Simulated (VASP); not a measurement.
# In2PN: single point with PBE

In2PN:

```
N P In
1.0
     3.84183    0.00000    0.00000
    -1.92092    3.32712    0.00000
     0.00000    0.00000    6.37564
N P In
1 1 2
Direct
  0.66667 0.33333 0.00174
  0.33333 0.66667 0.49373
  0.66667 0.33333 0.66123
  0.33333 0.66667 0.09330
```

```
Program                : VASP 6.6.1
Task                   : single point
Functional             : PBE
Potentials or basis    : VASP PAW PBE potentials, release 64 (N, P, In_d)
Cutoff                 : 600 eV
k mesh                 : 6 × 6 × 4
Occupations            : fermi-dirac, width 0.02 eV
Spin                   : collinear spin, zero start
Starting moments       : [0.0, 0.0, 0.0, 0.0] μB
Dipole correction      : no
Further INCAR settings : ALGO = Normal; EDIFF = 1e-06; NBANDS = 30
```

| Item | Value |
| --- | --- |
| Pressure | 2.6 GPa |
| Largest force | 0.084 eV/Å |
| Band gap on the k mesh | zero (filled and empty bands overlap) |
| Net moment | 0.00 μB per cell |
| Valence electrons inside the program's atomic spheres | N 3.55; P 2.58; In 11.61, 11.32 |

Forces in eV/Å, atoms in the order of the input:
```
N    0.000  0.000  0.078
P    0.000  0.000 -0.084
In   0.000  0.000  0.008
In   0.000  0.000 -0.002
```

Stress tensor (GPa, compression positive):
```
2.43 0.00 0.00
0.00 2.43 0.00
0.00 0.00 2.84
```

Levels at points of the mesh, in eV from the Fermi level:
Spin up:
```tsv
k point	band 16	band 17	band 18	band 19	band 20	band 21
(0.00, 0.00, 0.00)	-1.60	-0.96	0.05	0.05	2.66	5.16
(0.50, 0.00, 0.00)	-3.03	-2.54	-1.17	1.64	2.54	3.29
(0.00, 0.00, 0.50)	-1.87	-0.07	-0.07	0.45	2.97	3.42
(0.50, 0.00, 0.50)	-2.60	-2.15	-1.51	1.14	2.23	3.52
```
Spin down:
| k point | band 16 | band 17 | band 18 | band 19 | band 20 | band 21 |
| --- | --- | --- | --- | --- | --- | --- |
| (0.00, 0.00, 0.00) | -1.60 | -0.96 | 0.05 | 0.05 | 2.66 | 5.16 |
| (0.50, 0.00, 0.00) | -3.03 | -2.54 | -1.17 | 1.64 | 2.54 | 3.29 |
| (0.00, 0.00, 0.50) | -1.87 | -0.07 | -0.07 | 0.45 | 2.97 | 3.42 |
| (0.50, 0.00, 0.50) | -2.60 | -2.15 | -1.51 | 1.14 | 2.23 | 3.52 |

It took 120 s on 1 thread of Intel Xeon 8481C, on a shared host, peak memory 0.33 GiB.

Caveat: semilocal functionals underestimate gaps, and a narrow one can read as zero; spin-orbit coupling is left out, which moves the levels of the heavy elements.
